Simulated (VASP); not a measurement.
# Nb2Sb3 (P-3m1) in VASP: further runs

Nb2Sb3 is run at these levels: PBE; tasks: relaxation of cell and atoms, single point.

Program: VASP 6.6.1. These are calculated values, not measurements. Logs are shortened: lines on timing, memory, paths and dates and some standing lists are left out, and cuts for length are marked.

## (1) The cell of the first run

It takes space group P-3m1 (No. 164, trigonal). The conventional cell has a = 4.374 Å, b = 4.374 Å, c = 6.805 Å, α = 90.00°, β = 90.00°, γ = 120.00°. Nb (site symmetry 3m) has 7 Sb at 2.63 to 3.03 Å within 3.5 Å. Sb (site symmetry -3m) has 6 Nb at 3.03 Å and 6 Sb at 3.49 Å within 4.0 Å. Sb (site symmetry 3m) has 4 Nb at 2.63 to 2.72 Å and 6 Sb at 3.21 to 3.49 Å within 3.5 Å.

## (2) Relaxation of cell and atoms, PBE

INCAR

```
SYSTEM = Nb2Sb3
PREC = Accurate ; ENCUT = 600
EDIFF = 1E-7 ; ISMEAR = 0
SIGMA = 0.1 ; LREAL = .FALSE.
LASPH = .TRUE. ; NELM = 100
ALGO = Normal ; ISIF = 3
LWAVE = .FALSE. ; LCHARG = .FALSE.
GGA = PE ; IBRION = 2
NSW = 90 ; EDIFFG = -0.04
```

KPOINTS

```
Automatic mesh
0
G
  6 6 4
  0 0 0
```

POSCAR

```
Nb2Sb3
1.0
    4.3741308106      0.0000000000      0.0000000000
   -2.1870654053      3.7881084015      0.0000000000
    0.0000000000      0.0000000000      6.8054370226
Nb Sb
2 3
Direct
    0.3333333333      0.6666666667      0.2450000000
    0.6666666667      0.3333333333      0.7550000000
    0.0000000000      0.0000000000      0.0000000000
    0.3333333333      0.6666666667      0.6450000000
    0.6666666667      0.3333333333      0.3550000000
```

Potentials or basis: VASP PAW PBE potentials, release 64 (Nb_sv, Sb).

Launch:

```
$ cat potpaw_PBE.64/Nb_sv/POTCAR potpaw_PBE.64/Sb/POTCAR > POTCAR
$ mpirun -np 1 vasp_std > vasp.out
```

OUTCAR:

```text
SYSTEM = Nb2Sb3
   PREC = Accurate
   ENCUT = 600
   EDIFF = 1E-7
   ISMEAR = 0
   LREAL = .FALSE.
   LASPH = .TRUE.
   NELM = 100
   ISIF = 3
   GGA = PE
   IBRION = 2
   NSW = 90
   EDIFFG = -0.04

 ion  position               nearest neighbor table
   1  0.333  0.667  0.245-   5 2.63   5 2.63   5 2.63   4 2.72   3 3.03   3 3.03   3 3.03
   2  0.667  0.333  0.755-   4 2.63   4 2.63   4 2.63   5 2.72   3 3.03   3 3.03   3 3.03
   3  0.000  0.000  0.000-   1 3.03   2 3.03   2 3.03   1 3.03   2 3.03   1 3.03   4 3.49   5 3.49
                             5 3.49   4 3.49   4 3.49   5 3.49
   4  0.333  0.667  0.645-   2 2.63   2 2.63   2 2.63   1 2.72   5 3.21   5 3.21   5 3.21   3 3.49
                             3 3.49   3 3.49
   5  0.667  0.333  0.355-   1 2.63   1 2.63   1 2.63   2 2.72   4 3.21   4 3.21   4 3.21   3 3.49
                             3 3.49   3 3.49

  LATTYP: Found a hexagonal cell.
 ALAT       =     4.3741308106
 C/A-ratio  =     1.5558375635

  Lattice vectors:

 A1 = (   4.3741308106,   0.0000000000,   0.0000000000)
 A2 = (  -2.1870654053,   3.7881084015,   0.0000000000)
 A3 = (   0.0000000000,   0.0000000000,   6.8054370226)

Analysis of symmetry for initial positions (statically):
=====================================================================
 Subroutine PRICEL returns:
 Original cell was already a primitive cell.

 Routine SETGRP: Setting up the symmetry group for a
 hexagonal supercell.

 Subroutine GETGRP returns: Found 12 space group operations
 (whereof 12 operations were pure point group operations)
 out of a pool of 24 trial point group operations.

The static configuration has the point symmetry D_3d.

Analysis of symmetry for dynamics (positions and initial velocities):
=====================================================================
 Subroutine PRICEL returns:
 Original cell was already a primitive cell.

 Routine SETGRP: Setting up the symmetry group for a
 hexagonal supercell.

 Subroutine GETGRP returns: Found 12 space group operations
 (whereof 12 operations were pure point group operations)
 out of a pool of 24 trial point group operations.

The dynamic configuration has the point symmetry D_3d.

 Subroutine INISYM returns: Found 12 space group operations
 (whereof 12 operations are pure point group operations),
 and found     1 'primitive' translations

----------------------------------------------------------------------------------------

                                     Primitive cell

  volume of cell :     112.7639

  direct lattice vectors                    reciprocal lattice vectors
     4.374130811  0.000000000  0.000000000     0.228616848  0.131991999  0.000000000
    -2.187065405  3.788108402  0.000000000     0.000000000  0.263983998  0.000000000
     0.000000000  0.000000000  6.805437023     0.000000000  0.000000000  0.146941335

  length of vectors
     4.374130811  4.374130811  6.805437023     0.263983998  0.263983998  0.146941335

  position of ions in fractional coordinates (direct lattice)
     0.333333333  0.666666667  0.245000000
     0.666666667  0.333333333  0.755000000
     0.000000000  0.000000000  0.000000000
     0.333333333  0.666666667  0.645000000
     0.666666667  0.333333333  0.355000000

  ion indices of the primitive-cell ions
   primitive index   ion index
                 1           1
                 2           2
                 3           3
                 4           4
                 5           5

----------------------------------------------------------------------------------------

 KPOINTS: Automatic mesh

Automatic generation of k-mesh.
 Grid dimensions read from file:
 generate k-points for:    6    6    4

 Generating k-lattice:

  Cartesian coordinates                     Fractional coordinates (reciprocal lattice)
     0.038102808  0.021998666  0.000000000     0.166666667  0.000000000  0.000000000
     0.000000000  0.043997333  0.000000000     0.000000000  0.166666667  0.000000000
     0.000000000  0.000000000  0.036735334     0.000000000  0.000000000  0.250000000

  Length of vectors
     0.043997333  0.043997333  0.036735334

  Shift w.r.t. Gamma in fractional coordinates (k-lattice)
     0.000000000  0.000000000  0.000000000

 Subroutine IBZKPT returns following result:
 ===========================================

 Found     24 irreducible k-points:

 Following reciprocal coordinates:
            Coordinates               Weight
  0.000000  0.000000  0.000000      1.000000
  0.166667  0.000000  0.000000      6.000000
  0.333333  0.000000  0.000000      6.000000
  0.500000  0.000000  0.000000      3.000000
  0.166667  0.166667  0.000000      6.000000
  0.333333  0.166667  0.000000     12.000000
[... 16 lines left out ...]
  0.333333  0.166667  0.500000     12.000000
  0.333333  0.333333  0.500000      2.000000
   k-points           NKPTS =     24   k-points in BZ     NKDIM =     24   number of bands    NBANDS=     24
   number of dos      NEDOS =    301   number of ions     NIONS =      5
   total plane-waves  NPLWV =  69984
   dimension x,y,z NGX =    36 NGY =   36 NGZ =   54
   dimension x,y,z NGXF=    72 NGYF=   72 NGZF=  108
   ions per type =               2   3
   NGX,Y,Z   is equivalent  to a cutoff of  13.68, 13.68, 13.19 a.u.
   NGXF,Y,Z  is equivalent  to a cutoff of  27.36, 27.36, 26.38 a.u.
 SYSTEM =  Nb2Sb3
   PREC   = accura    normal or accurate (medium, high low for compatibility)
   ISTART =      0    job   : 0-new  1-cont  2-samecut
   ICHARG =      2    charge: 1-file 2-atom 10-const
   ISPIN  =      1    spin polarized calculation?
   LNONCOLLINEAR =      F non collinear calculations
   LSORBIT =      F    spin-orbit coupling
   LASPH  =      T    aspherical Exc in radial PAW
   ENCUT  =  600.0 eV  44.10 Ry    6.64 a.u.   8.74  8.74 13.59*2*pi/ulx,y,z
   NELM   =    100;   NELMIN=  2; NELMDL= -5     # of ELM steps
   EDIFF  = 0.1E-06   stopping-criterion for ELM
   LREAL  =      F    real-space projection
   EDIFFG = -.4E-01   stopping-criterion for IOM
   NSW    =     90    number of steps for IOM
   IBRION =      2    ionic relax: 0-MD 1-quasi-New 2-CG
   NFREE  =      1    steps in history (QN), initial steepest desc. (CG)
   ISIF   =      3    stress and relaxation
   ISYM   =      2    0-nonsym 1-usesym 2-fastsym
   POTIM  = 0.5000    time-step for ionic-motion
   TEBEG  =    0.0;   TEEND  =   0.0 temperature during run
   PSTRESS=    0.0 pullay stress
   NELECT =      41.0000    total number of electrons
   NUPDOWN=      -1.0000    fix difference up-down
   EMIN   =  10.00;   EMAX   =-10.00  energy-range for DOS
   EFERMI =   0.00;   METHOD = LEGACY
   ISMEAR =     0;   SIGMA  =   0.10  broadening in eV -4-tet -1-fermi 0-gaus
   EFERMI_NEDOS =   21; number of points for ismear=-14 and -15
   IALGO  =     38    algorithm
   IMIX   =      4    mixing-type and parameters
     AMIX     =   0.40;   BMIX     =  1.00
     AMIX_MAG =   1.60;   BMIX_MAG =  1.00
  volume/ion in A,a.u.               =      22.55       152.19
  Fermi-wavevector in a.u.,A,eV,Ry     =   1.168457  2.208063 18.575921  1.365292
  Thomas-Fermi vector in A             =   2.304943
   LORBIT       =      0    0 simple, 1 ext, 2 COOP (PROOUT), +10 PAW based schemes
   GGA     = PE    functional components
   LHFCALC =     F    Hartree Fock is set to
   AEXX    =    0.0000 exact exchange contribution
   IVDW    =     0    specifies the selected vdW correction
   LEPSILON=     F    determine dielectric tensor
   LRPA    =     F    only Hartree local field effects (RPA)
 conjugate gradient relaxation of ions
 non-spin polarized calculation
 Gauss-broadening in eV      SIGMA  =   0.10
  energy-cutoff  :      600.00
  volume of cell :      112.76
 maximum number of plane-waves:      3780
 NGX is ok and might be reduce to    36

--------------------------------------- Ionic step        1  -------------------------------------------

 number of electron      41.0000001 magnetization

 Free energy of the ion-electron system (eV)
  ---------------------------------------------------
  ext. energy  EPLUGINS =         0.00000000
  ---------------------------------------------------
  free energy    TOTEN  =       -30.01165368 eV

  energy without entropy =      -29.98799323  energy(sigma->0) =      -29.99982345

------------------------ aborting loop because EDIFF is reached ----------------------------------------

  FORCE on cell =-STRESS in cart. coord.  units (eV):
  Direction    XX          YY          ZZ          XY          YZ          ZX
  --------------------------------------------------------------------------------------
  -------------------------------------------------------------------------------------
  Total       11.6281912     11.6281912      8.9778368      0.0000000      0.0000000      0.0000000
  in kB      165.2161740    165.2161740    127.5592928      0.0000000      0.0000000      0.0000000
  external PRESSURE =     152.6638803 kB  Pullay stress =       0.0000000 kB
[... 26 lines left out ...]
--------------------------------------- Ionic step        2  -------------------------------------------

 number of electron      41.0000005 magnetization

 E-fermi :   6.3763     XC(G=0):  -9.6146

 val. band max:        6.3665107293   @ k =   0.1667   0.0000   0.2500
 cond. band min:       6.3953685327   @ k =   0.5000   0.0000   0.5000
 fundamental gap:      0.0288578034
 Fermi energy:         6.3762546080

 k-point     1 :       0.0000    0.0000    0.0000
  band No.  band energies     occupation
      1     -49.2436      2.00000
      2     -49.2431      2.00000
      3     -25.2685      2.00000
      4     -25.2685      2.00000
      5     -25.2662      2.00000
      6     -25.2662      2.00000
[... 708 lines left out ...]
  FREE ENERGIE OF THE ION-ELECTRON SYSTEM (eV)
  ---------------------------------------------------
  free  energy   TOTEN  =       -30.8928638070 eV

  energy  without entropy=      -30.8647551755  energy(sigma->0) =      -30.87880949

 E-fermi :  10.1849     XC(G=0): -11.0850

 val. band max:       10.1748715515   @ k =   0.1667   0.0000   0.2500
 cond. band min:      10.2141757179   @ k =   0.0000   0.3333   0.2500
 fundamental gap:      0.0393041665
 Fermi energy:        10.1849134452

 k-point     1 :       0.0000    0.0000    0.0000
  band No.  band energies     occupation
      1     -44.6041      2.00000
      2     -44.5599      2.00000
      3     -20.8483      2.00000
      4     -20.7436      2.00000
      5     -20.7436      2.00000
      6     -20.7121      2.00000
[... 637 lines left out ...]
     23      10.5490      0.00000
     24      12.4112      0.00000

[... ionic steps 4 to 23 ...]

--------------------------------------- Ionic step       24  -------------------------------------------

 number of electron      41.0000003 magnetization

------------------------ aborting loop because EDIFF is reached ----------------------------------------
[... 73 lines left out ...]
--------------------------------------- Ionic step       26  -------------------------------------------

 number of electron      41.0000003 magnetization

 Free energy of the ion-electron system (eV)
  ---------------------------------------------------
  ext. energy  EPLUGINS =         0.00000000
  ---------------------------------------------------
  free energy    TOTEN  =       -32.69812668 eV

  energy without entropy =      -32.67112998  energy(sigma->0) =      -32.68462833

 E-fermi :   9.4304     XC(G=0): -10.7624

 val. band max:        9.4117060130   @ k =   0.3333   0.3333   0.5000
 cond. band min:       9.4322332430   @ k =   0.0000   0.1667   0.2500
 fundamental gap:      0.0205272301
 Fermi energy:         9.4304489068

 k-point     1 :       0.0000    0.0000    0.0000
  band No.  band energies     occupation
      1     -45.7183      2.00000
      2     -45.6621      2.00000
      3     -21.8954      2.00000
      4     -21.8575      2.00000
      5     -21.8575      2.00000
      6     -21.8478      2.00000
[... 669 lines left out ...]
  FREE ENERGIE OF THE ION-ELECTRON SYSTEM (eV)
  ---------------------------------------------------
  free  energy   TOTEN  =       -32.6981266795 eV

  energy  without entropy=      -32.6711299794  energy(sigma->0) =      -32.68462833

 reached required accuracy - stopping structural energy minimisation
```

It took 40 min on 1 thread of AMD EPYC 7R13 (Zen 3), shared host; peak memory 0.28 GiB.

Results:

| Item | Value |
| --- | --- |
| Free energy | -32.6981 eV |
| Relaxed volume | 23.59 Å³/atom |
| Relaxed cell | a = 4.928 Å, b = 4.928 Å, c = 5.609 Å, α = 90.00°, β = 90.00°, γ = 120.00° |
| Space group after relaxing (to 0.1 Å) | P-3m1 (No. 164) |
| Energy gained by relaxing | 537.3 meV/atom |
| Ionic steps | 26 |
| Pressure after relaxing | -0.1 GPa |
| Largest force after relaxing | 0.024 eV/Å |
| Band gap on the k mesh | zero (an odd number of electrons rules out a gap without spin polarisation) |

Forces on the atoms (eV/Å):
```
Nb   0.000  0.000 -0.008
Nb   0.000  0.000  0.008
Sb   0.000  0.000  0.000
Sb   0.000  0.000  0.024
Sb   0.000  0.000 -0.024
```

Step by step:
| step | energy change (eV) | largest force (eV/Å) | pressure (GPa) | volume (Å³) |
| --- | --- | --- | --- | --- |
| 1 | 0.0000 | 2.6902 | 15.27 | 112.76 |
| 2 | -0.0080 | 0.2391 | -11.07 | 151.57 |
| 3 | -0.8812 | 1.1891 | -1.93 | 130.12 |
| 4 | -0.8823 | 1.2294 | -1.51 | 129.49 |
| 5 | -1.0759 | 1.2898 | -1.54 | 127.55 |
| 6 | -1.6026 | 1.2034 | -0.96 | 121.75 |
| 7 | -1.8889 | 1.2855 | 7.50 | 110.30 |
| 8 | -1.9154 | 1.0314 | 5.15 | 112.44 |
| 9 | -2.0237 | 1.0104 | 3.51 | 113.85 |
| 10 | -2.2377 | 0.7478 | -0.12 | 118.08 |
| 11 | -2.2836 | 0.7795 | -3.10 | 126.51 |
| 12 | -2.3263 | 0.4559 | -2.15 | 121.56 |
| 13 | -2.5038 | 0.5616 | -1.60 | 121.69 |
| 14 | -2.5133 | 0.8147 | -1.25 | 121.69 |
| 15 | -2.5135 | 0.7514 | -1.33 | 121.69 |
| 16 | -2.5884 | 0.6415 | -0.59 | 120.05 |
| 17 | -2.6542 | 0.2682 | 1.48 | 116.85 |
| 18 | -2.6666 | 0.2999 | -0.17 | 118.53 |
| 19 | -2.6667 | 0.2913 | -0.07 | 118.42 |
| 20 | -2.6718 | 0.2133 | -0.20 | 118.55 |
| 21 | -2.6789 | 0.1726 | -0.57 | 118.92 |
| 22 | -2.6827 | 0.1753 | 0.06 | 118.09 |
| 23 | -2.6831 | 0.1761 | 0.38 | 117.70 |
| 24 | -2.6859 | 0.0589 | 0.22 | 117.71 |
| 25 | -2.6863 | 0.0422 | 0.13 | 117.71 |
| 26 | -2.6865 | 0.0237 | -0.08 | 117.97 |

Final structure:
```yaml
crystal:
  lattice:
    - [4.92799, 0.00000, 0.00000]
    - [-2.46399, 4.26776, 0.00000]
    - [0.00000, 0.00000, 5.60943]
  atoms:
    - { symbol: Nb, position: [0.33333, 0.66667, 0.11530] }
    - { symbol: Nb, position: [0.66667, 0.33333, 0.88470] }
    - { symbol: Sb, position: [0.00000, 0.00000, 0.00000] }
    - { symbol: Sb, position: [0.33333, 0.66667, 0.62522] }
    - { symbol: Sb, position: [0.66667, 0.33333, 0.37478] }
```

Levels at points of the mesh, in eV from the Fermi level:
| k point | band 16 | band 17 | band 18 | band 19 | band 20 | band 21 | band 22 | band 23 | band 24 |
| --- | --- | --- | --- | --- | --- | --- | --- | --- | --- |
| (0.00, 0.00, 0.00) | -2.69 | -1.67 | -1.43 | -1.43 | -0.09 | -0.09 | 0.61 | 1.33 | 1.33 |
| (0.50, 0.00, 0.00) | -2.52 | -1.72 | -1.63 | -1.25 | -1.00 | -0.94 | 1.01 | 1.08 | 1.32 |
| (0.00, 0.00, 0.50) | -2.42 | -2.42 | -2.28 | -2.28 | -0.72 | 0.73 | 0.73 | 2.03 | 2.03 |
| (0.50, 0.00, 0.50) | -3.23 | -2.23 | -1.64 | -1.46 | 0.41 | 0.58 | 0.62 | 0.67 | 1.25 |

Caveat: a cell axis changed by over 15 % at a fixed basis, so the end point is rough; spin-orbit coupling is left out, which moves the levels of the heavy elements; an odd number of electrons without spin polarisation forces a metal; a magnetic or distorted state may lie lower.

## (3) Single point, PBE

This run uses another cell than the first one, of 23.61 Å³/atom.

INCAR

```
SYSTEM = Nb2Sb3
  PREC = Accurate
  ENCUT = 520
  EDIFF = 1E-6
  ISMEAR = 0
  SIGMA = 0.1
  LREAL = .FALSE.
  LASPH = .TRUE.
  NELM = 80
  ALGO = Normal
  ISIF = 2
  LWAVE = .FALSE.
  LCHARG = .FALSE.
  GGA = PE
  NBANDS = 28
```

KPOINTS

```
Automatic mesh
0
G
  12 12 8
  0 0 0
```

POSCAR

```
Nb2Sb3
1.0
    4.9237914801      0.0000000000      0.0000000000
   -2.4618957400      4.2641285047      0.0000000000
    0.0000000000      0.0000000000      5.6231452666
Nb Sb
2 3
Direct
    0.3333333333      0.6666666667      0.1158960393
    0.6666666667      0.3333333333      0.8841039607
    0.0000000000      0.0000000000      0.0000000000
    0.3333333333      0.6666666667      0.6263746497
    0.6666666667      0.3333333333      0.3736253503
```

Potentials or basis: VASP PAW PBE potentials, release 64 (Nb_sv, Sb).

Launch:

```
$ cat potpaw_PBE.64/Nb_sv/POTCAR potpaw_PBE.64/Sb/POTCAR > POTCAR
$ mpirun -np 1 vasp_std > vasp.out
```

It took 12 min on 1 thread of AMD EPYC 7R13 (Zen 3), shared host; peak memory 0.47 GiB.

It converged, with:

```
Free energy            : -32.7058 eV
Pressure               : -0.2 GPa
Largest force          : 0.013 eV/Å
Band gap on the k mesh : zero (an odd number of electrons rules out a gap without spin polarisation)
```

Forces on the atoms (eV/Å):
```
Nb   0.000  0.000 -0.013
Nb   0.000  0.000  0.013
Sb   0.000  0.000  0.000
Sb   0.000  0.000  0.011
Sb   0.000  0.000 -0.011
```

Stress tensor (GPa, compression positive):
```
-0.18  0.00  0.00
 0.00 -0.18  0.00
 0.00  0.00 -0.30
```

Levels at points of the mesh, in eV from the Fermi level:
```
           k point  band 18  band 19  band 20  band 21  band 22  band 23  band 24  band 25
(0.00, 0.00, 0.00)    -1.42    -1.42    -0.07    -0.07     0.60     1.34     1.35     1.35
(0.50, 0.00, 0.00)    -1.63    -1.25    -1.00    -0.91     1.02     1.09     1.30     1.86
(0.00, 0.00, 0.50)    -2.24    -2.24    -0.70     0.72     0.72     1.96     2.06     2.06
(0.50, 0.00, 0.50)    -1.62    -1.45     0.39     0.59     0.61     0.68     1.26     1.81
```

Caveat: spin-orbit coupling is left out, which moves the levels of the heavy elements; an odd number of electrons without spin polarisation forces a metal; a magnetic or distorted state may lie lower.

The gap in the log of VASP goes by the Fermi energy; the results here count the filled bands.